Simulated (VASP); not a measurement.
# CsPbCl3 (Pm-3m) in VASP: a series of runs

CsPbCl3 is run at these levels: PBEsol; tasks: single point, relaxation of cell and atoms.

Program: VASP 6.6.1. These are calculated values, not measurements. Logs are shortened: lines on timing, memory, paths and dates and some standing lists are left out, and cuts for length are marked.

**1. The cell of the first run**

It takes space group Pm-3m (No. 221, cubic). The conventional cell has a = 5.489 Å, b = 5.489 Å, c = 5.489 Å, α = 90.00°, β = 90.00°, γ = 90.00°. Pb (site symmetry m-3m) has 6 Cl at 2.74 Å within 3.6 Å. Cs (site symmetry m-3m) has 12 Cl at 3.88 Å and 8 Pb at 4.75 Å within 5.1 Å. Cl (site symmetry 4/mmm) has 2 Pb at 2.74 Å within 3.6 Å.

**2. Single point, PBEsol**

Input file INCAR:

```
ALGO = Normal ; EDIFF = 1E-6
ENCUT = 520 ; GGA = PS
ISIF = 2 ; ISMEAR = -1
LASPH = T ; LCHARG = F
LREAL = F ; LWAVE = F
NBANDS = 30 ; NELM = 60
PREC = Accurate ; SIGMA = 0.05
```

Input file KPOINTS:

```
k-points
0
Gamma
  5 5 5
```

Input file POSCAR:

```
CsPbCl3
1.0
    5.4889399998      0.0000000000      0.0000000000
    0.0000000000      5.4889399998      0.0000000000
    0.0000000000      0.0000000000      5.4889399998
Pb Cs Cl
1 1 3
Direct
    0.5000000000      0.5000000000      0.5000000000
    0.0000000000      0.0000000000      0.0000000000
    0.5000000000      0.0000000000      0.5000000000
    0.0000000000      0.5000000000      0.5000000000
    0.5000000000      0.5000000000      0.0000000000
```

Potentials or basis: VASP PAW PBE potentials, release 64 (Pb_d, Cs_sv, Cl).

On the command line:

```
$ cat potpaw_PBE.64/Pb_d/POTCAR potpaw_PBE.64/Cs_sv/POTCAR potpaw_PBE.64/Cl/POTCAR > POTCAR
$ mpirun -np 1 vasp_std > vasp.out
```

OUTCAR:

```text
EDIFF = 1E-6
   ENCUT = 520
   GGA = PS
   ISIF = 2
   ISMEAR = -1
   LASPH = T
   LREAL = F
   NELM = 60
   PREC = Accurate

 ion  position               nearest neighbor table
   1  0.500  0.500  0.500-   3 2.74   4 2.74   5 2.74   5 2.74   3 2.74   4 2.74
   2  0.000  0.000  0.000-
   3  0.500  0.000  0.500-   1 2.74   1 2.74
   4  0.000  0.500  0.500-   1 2.74   1 2.74
   5  0.500  0.500  0.000-   1 2.74   1 2.74

  LATTYP: Found a simple cubic cell.
 ALAT       =     5.4889399998

  Lattice vectors:

 A1 = (   5.4889399998,   0.0000000000,   0.0000000000)
 A2 = (   0.0000000000,   5.4889399998,   0.0000000000)
 A3 = (   0.0000000000,   0.0000000000,   5.4889399998)

Analysis of symmetry for initial positions (statically):
=====================================================================
 Subroutine PRICEL returns:
 Original cell was already a primitive cell.

 Routine SETGRP: Setting up the symmetry group for a
 simple cubic supercell.

 Subroutine GETGRP returns: Found 48 space group operations
 (whereof 48 operations were pure point group operations)
 out of a pool of 48 trial point group operations.

The static configuration has the point symmetry O_h .

Analysis of symmetry for dynamics (positions and initial velocities):
=====================================================================
 Subroutine PRICEL returns:
 Original cell was already a primitive cell.

 Routine SETGRP: Setting up the symmetry group for a
 simple cubic supercell.

 Subroutine GETGRP returns: Found 48 space group operations
 (whereof 48 operations were pure point group operations)
 out of a pool of 48 trial point group operations.

The dynamic configuration has the point symmetry O_h .

 Subroutine INISYM returns: Found 48 space group operations
 (whereof 48 operations are pure point group operations),
 and found     1 'primitive' translations

----------------------------------------------------------------------------------------

                                     Primitive cell

  volume of cell :     165.3733

  direct lattice vectors                    reciprocal lattice vectors
     5.488940000  0.000000000  0.000000000     0.182184538  0.000000000  0.000000000
     0.000000000  5.488940000  0.000000000     0.000000000  0.182184538  0.000000000
     0.000000000  0.000000000  5.488940000     0.000000000  0.000000000  0.182184538

  length of vectors
     5.488940000  5.488940000  5.488940000     0.182184538  0.182184538  0.182184538

  position of ions in fractional coordinates (direct lattice)
     0.500000000  0.500000000  0.500000000
     0.000000000  0.000000000  0.000000000
     0.500000000  0.000000000  0.500000000
     0.000000000  0.500000000  0.500000000
     0.500000000  0.500000000  0.000000000

  ion indices of the primitive-cell ions
   primitive index   ion index
                 1           1
                 2           2
                 3           3
                 4           4
                 5           5

----------------------------------------------------------------------------------------

 KPOINTS: k-points

Automatic generation of k-mesh.
 Grid dimensions read from file:
 generate k-points for:    5    5    5

 Generating k-lattice:

  Cartesian coordinates                     Fractional coordinates (reciprocal lattice)
     0.036436908  0.000000000  0.000000000     0.200000000  0.000000000  0.000000000
     0.000000000  0.036436908  0.000000000     0.000000000  0.200000000  0.000000000
     0.000000000  0.000000000  0.036436908     0.000000000  0.000000000  0.200000000

  Length of vectors
     0.036436908  0.036436908  0.036436908

  Shift w.r.t. Gamma in fractional coordinates (k-lattice)
     0.000000000  0.000000000  0.000000000

 Subroutine IBZKPT returns following result:
 ===========================================

 Found     10 irreducible k-points:

 Following reciprocal coordinates:
            Coordinates               Weight
  0.000000  0.000000  0.000000      1.000000
  0.200000  0.000000  0.000000      6.000000
[... 51 lines left out ...]

 k-point     4 :       0.2000    0.2000    0.0000
  band No.  band energies     occupation
      1     -19.1508      2.00000
      2     -14.5668      2.00000
      3     -14.5123      2.00000
      4     -14.2224      2.00000
      5     -14.2216      2.00000
      6     -14.2216      2.00000
[... 22 lines left out ...]
     29       7.5915      0.00000
     30       8.3896      0.00000

 k-point     5 :       0.4000    0.2000    0.0000
  band No.  band energies     occupation
      1     -19.1490      2.00000
      2     -14.5590      2.00000
      3     -14.4309      2.00000
      4     -14.2236      2.00000
      5     -14.2228      2.00000
      6     -14.2215      2.00000
[... 22 lines left out ...]
     29       7.9306      0.00000
     30       8.5416      0.00000

 k-point     6 :       0.4000    0.4000    0.0000
  band No.  band energies     occupation
      1     -19.1474      2.00000
      2     -14.5317      2.00000
      3     -14.3551      2.00000
      4     -14.2249      2.00000
      5     -14.2228      2.00000
      6     -14.2228      2.00000
[... 22 lines left out ...]
     29       8.3200      0.00000
     30       8.3816      0.00000

 k-point     7 :       0.2000    0.2000    0.2000
  band No.  band energies     occupation
      1     -19.1497      2.00000
      2     -14.5122      2.00000
      3     -14.5122      2.00000
      4     -14.2224      2.00000
      5     -14.2224      2.00000
      6     -14.2223      2.00000
[... 22 lines left out ...]
     29       8.1423      0.00000
     30       8.1423      0.00000

 k-point     8 :       0.4000    0.2000    0.2000
  band No.  band energies     occupation
      1     -19.1481      2.00000
      2     -14.5119      2.00000
      3     -14.4180      2.00000
      4     -14.2237      2.00000
      5     -14.2236      2.00000
      6     -14.2223      2.00000
[... 22 lines left out ...]
     29       8.2924      0.00000
     30       8.6299      0.00000

 k-point     9 :       0.4000    0.4000    0.2000
  band No.  band energies     occupation
      1     -19.1466      2.00000
      2     -14.4686      2.00000
      3     -14.3550      2.00000
      4     -14.2249      2.00000
      5     -14.2236      2.00000
      6     -14.2236      2.00000
[... 22 lines left out ...]
     29       8.2401      0.00000
     30       8.3656      0.00000

 k-point    10 :       0.4000    0.4000    0.4000
  band No.  band energies     occupation
      1     -19.1453      2.00000
      2     -14.3549      2.00000
      3     -14.3549      2.00000
      4     -14.2250      2.00000
      5     -14.2250      2.00000
      6     -14.2249      2.00000
[... 22 lines left out ...]
     29       7.8521      0.00000
     30       8.7904      0.00000

------------------------ aborting loop because EDIFF is reached ----------------------------------------

  FORCE on cell =-STRESS in cart. coord.  units (eV):
  Direction    XX          YY          ZZ          XY          YZ          ZX
  --------------------------------------------------------------------------------------
  -------------------------------------------------------------------------------------
  Total        2.0320069      2.0320069      2.0320069      0.0000000      0.0000000      0.0000000
  in kB       19.6865819     19.6865819     19.6865819      0.0000000      0.0000000      0.0000000
  external PRESSURE =      19.6865819 kB  Pullay stress =       0.0000000 kB

 VOLUME and BASIS-vectors are now :
 -----------------------------------------------------------------------------
  energy-cutoff  :      520.00
  volume of cell :      165.37
      direct lattice vectors                 reciprocal lattice vectors
     5.488940000  0.000000000  0.000000000     0.182184538  0.000000000  0.000000000
     0.000000000  5.488940000  0.000000000     0.000000000  0.182184538  0.000000000
     0.000000000  0.000000000  5.488940000     0.000000000  0.000000000  0.182184538

 POSITION                                       TOTAL-FORCE (eV/Angst)
 -----------------------------------------------------------------------------------
      2.74447      2.74447      2.74447         0.000000      0.000000      0.000000
      0.00000      0.00000      0.00000         0.000000      0.000000      0.000000
      2.74447      0.00000      2.74447         0.000000      0.000000      0.000000
      0.00000      2.74447      2.74447         0.000000      0.000000      0.000000
      2.74447      2.74447      0.00000         0.000000      0.000000      0.000000
 -----------------------------------------------------------------------------------
    total drift:                                0.000000     -0.000000     -0.000000

  FREE ENERGIE OF THE ION-ELECTRON SYSTEM (eV)
  ---------------------------------------------------
  free  energy   TOTEN  =       -18.3203820740 eV

  energy  without entropy=      -18.3203820740  energy(sigma->0) =      -18.32038207
```

Run time: 50 s. Hardware: 1 thread of AMD EPYC 7R43 (Zen 3), shared host; peak memory 0.23 GiB.

What came out:

* Free energy: -18.3204 eV
* Pressure: 2.0 GPa
* Band gap on the k mesh: 2.71 eV

Levels at points of the mesh, in eV from the valence-band top:
| k point | band 18 | band 19 | band 20 | band 21 | band 22 | band 23 | band 24 | band 25 | band 26 | band 27 |
| --- | --- | --- | --- | --- | --- | --- | --- | --- | --- | --- |
| (0.00, 0.00, 0.00) | -2.44 | -2.44 | -2.30 | -2.30 | -2.30 | 3.58 | 4.43 | 4.43 | 5.37 | 5.37 |

Caveat: the PAW data sets were made with another functional, which shifts forces and pressure a little; spin-orbit coupling is left out, which moves the levels of the heavy elements; an odd mesh through Γ misses points on the zone boundary, where band edges can lie.

**3. Single point, PBEsol**

This run uses another cell than the first one, of 35.41 Å³/atom.

Input file INCAR:

```
ALGO = Normal ; EDIFF = 1E-6
ENCUT = 520 ; GGA = PS
ISIF = 2 ; ISMEAR = -1
LASPH = True ; LCHARG = False
LREAL = False ; LWAVE = False
NBANDS = 30 ; NELM = 80
PREC = Accurate ; SIGMA = 0.05
```

KPOINTS is that of step 2.

Changes to POSCAR since step 2:

```diff
@@ -2,5 +2,5 @@
 1.0
-    5.4889399998      0.0000000000      0.0000000000
-    0.0000000000      5.4889399998      0.0000000000
-    0.0000000000      0.0000000000      5.4889399998
+    5.6154642061      0.0000000000      0.0000000000
+    0.0000000000      5.6154642061      0.0000000000
+    0.0000000000      0.0000000000      5.6154642061
 Pb Cs Cl
```

Potentials or basis: VASP PAW PBE potentials, release 64 (Pb_d, Cs_sv, Cl).

On the command line:

```
$ cat potpaw_PBE.64/Pb_d/POTCAR potpaw_PBE.64/Cs_sv/POTCAR potpaw_PBE.64/Cl/POTCAR > POTCAR
$ mpirun -np 1 vasp_std > vasp.out
```

It took 48 s on 1 thread of AMD EPYC 7R43 (Zen 3), shared host; peak memory 0.23 GiB.

Results (log left out):

* Free energy: -18.3904 eV
* Pressure: 0.0 GPa
* Band gap on the k mesh: 2.87 eV

Levels at points of the mesh, in eV from the valence-band top:
```
           k point  band 18  band 19  band 20  band 21  band 22  band 23  band 24  band 25  band 26  band 27
(0.00, 0.00, 0.00)    -1.98    -1.98    -1.88    -1.88    -1.88     3.85     4.86     4.86     5.76     5.76
```

Caveat: the PAW data sets were made with another functional, which shifts forces and pressure a little; spin-orbit coupling is left out, which moves the levels of the heavy elements; an odd mesh through Γ misses points on the zone boundary, where band edges can lie.

**4. Relaxation of cell and atoms, PBEsol**

This run uses another cell than the first one, of 35.22 Å³/atom.

Input file INCAR:

```
PREC     = Accurate       # precision mode
ENCUT    = 600            # plane-wave cutoff, eV
EDIFF    = 1E-6           # SCF threshold, eV
ISMEAR   = -1             # smearing method
SIGMA    = 0.05           # smearing width, eV
LREAL    = F              # projectors in reciprocal space
LASPH    = T              # aspherical terms in the spheres
NELM     = 80             # most SCF steps
ALGO     = Normal         # electronic algorithm
ISIF     = 3              # what is computed and relaxed
LWAVE    = F              # write WAVECAR
LCHARG   = F              # write CHGCAR
GGA      = PS             # functional
IBRION   = 2              # ionic algorithm
NSW      = 60             # ionic steps
EDIFFG   = -0.01          # ionic threshold
```

Input file KPOINTS:

```
Automatic mesh
0
Gamma
  5 5 5
```

Changes to POSCAR since step 3:

```diff
@@ -2,5 +2,5 @@
 1.0
-    5.6154642061      0.0000000000      0.0000000000
-    0.0000000000      5.6154642061      0.0000000000
-    0.0000000000      0.0000000000      5.6154642061
+    5.6050000000      0.0000000000      0.0000000000
+    0.0000000000      5.6050000000      0.0000000000
+    0.0000000000      0.0000000000      5.6050000000
 Pb Cs Cl
```

On the command line:

```
$ cat potpaw_PBE.64/Pb_d/POTCAR potpaw_PBE.64/Cs_sv/POTCAR potpaw_PBE.64/Cl/POTCAR > POTCAR
$ mpirun -np 1 vasp_std > vasp.out
```

Wall time 1.7 min (1 thread of AMD EPYC 7R43 (Zen 3), shared host); peak memory 0.31 GiB.

The run converged. Its results:

```
Free energy                           : -18.3912 eV
Relaxed volume                        : 35.37 Å³/atom
Relaxed cell                          : a = 5.613 Å, b = 5.613 Å, c = 5.613 Å, α = 90.00°, β = 90.00°, γ = 90.00°
Space group after relaxing (to 0.1 Å) : Pm-3m (No. 221)
Energy gained by relaxing             : 0.1 meV/atom
Ionic steps                           : 2
Pressure after relaxing               : 0.0 GPa
Band gap on the k mesh                : 2.87 eV
```

Step by step:
| step | energy change (eV) | largest force (eV/Å) | pressure (GPa) | volume (Å³) |
| --- | --- | --- | --- | --- |
| 1 | 0.0000 | 0.0000 | 0.14 | 176.09 |
| 2 | -0.0004 | 0.0000 | 0.03 | 176.87 |

Final structure:
```
Pb Cs Cl
1.0
     5.61330    0.00000    0.00000
     0.00000    5.61330    0.00000
     0.00000    0.00000    5.61330
Pb Cs Cl
1 1 3
Direct
  0.50000 0.50000 0.50000
  0.00000 0.00000 0.00000
  0.50000 0.00000 0.50000
  0.00000 0.50000 0.50000
  0.50000 0.50000 0.00000
```

Levels at points of the mesh, in eV from the valence-band top:
```csv
k point,band 18,band 19,band 20,band 21,band 22,band 23,band 24,band 25,band 26
"(0.00, 0.00, 0.00)",-1.99,-1.99,-1.88,-1.88,-1.88,3.85,4.85,4.85,5.75
```

Caveat: the PAW data sets were made with another functional, which shifts forces and pressure a little; spin-orbit coupling is left out, which moves the levels of the heavy elements; an odd mesh through Γ misses points on the zone boundary, where band edges can lie. Expect the measured gap to be larger: semilocal functionals such as PBEsol lack the derivative discontinuity.

**5. Relaxation of cell and atoms, PBEsol, target pressure 2 GPa, at which the enthalpy is minimised**

This run uses another cell than the first one, of 35.22 Å³/atom.

Input file INCAR:

```
PREC     = Accurate       # precision mode
ENCUT    = 600            # plane-wave cutoff, eV
EDIFF    = 1E-6           # SCF threshold, eV
ISMEAR   = -1             # smearing method
SIGMA    = 0.05           # smearing width, eV
LREAL    = False          # projectors in reciprocal space
LASPH    = True           # aspherical terms in the spheres
NELM     = 60             # most SCF steps
ALGO     = Normal         # electronic algorithm
ISIF     = 3              # what is computed and relaxed
LWAVE    = False          # write WAVECAR
LCHARG   = False          # write CHGCAR
GGA      = PS             # functional
IBRION   = 2              # ionic algorithm
NSW      = 60             # ionic steps
EDIFFG   = -0.01          # ionic threshold
PSTRESS  = 20.0
```

KPOINTS is that of step 4.

POSCAR is that of step 4.

On the command line:

```
$ cat potpaw_PBE.64/Pb_d/POTCAR potpaw_PBE.64/Cs_sv/POTCAR potpaw_PBE.64/Cl/POTCAR > POTCAR
$ mpirun -np 1 vasp_std > vasp.out
```

Wall time 3 min (1 thread of AMD EPYC 7R43 (Zen 3), shared host); peak memory 0.33 GiB.

It converged, with:

```
Free energy                                                : -18.3228 eV
Relaxed volume                                             : 33.09 Å³/atom
Relaxed cell                                               : a = 5.490 Å, b = 5.490 Å, c = 5.490 Å, α = 90.00°, β = 90.00°, γ = 90.00°
Space group after relaxing (to 0.1 Å)                      : Pm-3m (No. 221)
Energy change on relaxing (the run minimises the enthalpy) : +13.6 meV/atom
Ionic steps                                                : 3
Pressure after relaxing                                    : 2.0 GPa
Band gap on the k mesh                                     : 2.71 eV
```

Step by step:
```tsv
step	energy change (eV)	largest force (eV/Å)	pressure (GPa)	volume (Å³)
1	0.0000	0.0000	0.14	176.09
2	0.0627	0.0000	1.91	165.87
3	0.0679	0.0000	2.00	165.45
```

Final structure:
```
Pb Cs Cl
1.0
     5.48977    0.00000    0.00000
     0.00000    5.48977    0.00000
     0.00000    0.00000    5.48977
Pb Cs Cl
1 1 3
Direct
  0.50000 0.50000 0.50000
  0.00000 0.00000 0.00000
  0.50000 0.00000 0.50000
  0.00000 0.50000 0.50000
  0.50000 0.50000 0.00000
```

Levels at points of the mesh, in eV from the valence-band top:
| k point | band 18 | band 19 | band 20 | band 21 | band 22 | band 23 | band 24 | band 25 | band 26 |
| --- | --- | --- | --- | --- | --- | --- | --- | --- | --- |
| (0.00, 0.00, 0.00) | -2.44 | -2.44 | -2.30 | -2.30 | -2.30 | 3.58 | 4.43 | 4.43 | 5.38 |

Caveat: the cell is relaxed towards a set pressure, so the run minimises the enthalpy, not the energy; the PAW data sets were made with another functional, which shifts forces and pressure a little; spin-orbit coupling is left out, which moves the levels of the heavy elements; an odd mesh through Γ misses points on the zone boundary, where band edges can lie.

**6. The runs side by side**

| task | cell | cutoff (eV) | gap on the mesh (eV) | pressure (GPa) |
| --- | --- | --- | --- | --- |
| single point | a = 5.489 Å, 5 atoms | 520 | 2.71 | 2.0 |
| single point | a = 5.615 Å, 5 atoms | 520 | 2.87 | 0.0 |
| relaxation of cell and atoms | relaxed from a = 5.605 Å, 5 atoms | 600 | 2.87 | 0.0 |
| relaxation of cell and atoms | relaxed to 2 GPa from a = 5.605 Å, 5 atoms | 600 | 2.71 | 2.0 |

Alike in all rows: level PBEsol; potentials or basis VASP PAW PBE potentials, release 64 (Pb_d, Cs_sv, Cl); no spin polarisation; k mesh 5 × 5 × 5; smearing fermi-dirac 0.05 eV.

Caveats: the PAW data sets were made with another functional, which shifts forces and pressure a little; spin-orbit coupling is left out, which moves the levels of the heavy elements; an odd mesh through Γ misses points on the zone boundary, where band edges can lie; the cell is relaxed towards a set pressure, so the run minimises the enthalpy, not the energy (at least some runs).

Absolute energies hang on the potentials; compare differences alone.
